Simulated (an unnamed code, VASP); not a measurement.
## Pd in VASP and in the unnamed code

```
Pd
1.0
    -1.58450    1.58450    1.58450
     1.58450   -1.58450    1.58450
     1.58450    1.58450   -1.58450
Pd
1
Cartesian
  0.0000 0.0000 0.0000
```

Alike in both runs: functional RPBE; k mesh 14 × 14 × 14; occupations fermi-dirac, width 0.05 eV; collinear spin.

The unnamed code relaxed the structure, and its values are those at the end. VASP's run is a single point on that final structure, the one shown.

|  | VASP | unnamed code |
| --- | --- | --- |
| version | VASP 6.6.1 | unnamed code |
| potentials or method | VASP PAW PBE potentials, release 64 (Pd) | plane waves (420 eV) with PAW, scalar-relativistic |
| plane-wave cutoff (eV) | 520 | 420 |
| valence electrons in the cell | 10 | 18 |

```csv
,VASP,unnamed code,unnamed code less VASP
pressure (GPa),-0.2,0.0,+0.23
net moment per atom (μB),0.00,0.00,0.000
```

VASP's potentials were made for PBE, not for RPBE. VASP's potentials hold 10 valence electrons a cell and the unnamed code's 18, so a difference there can come from the potentials and not from the codes. The unnamed code's warnings: seeded moment not kept.
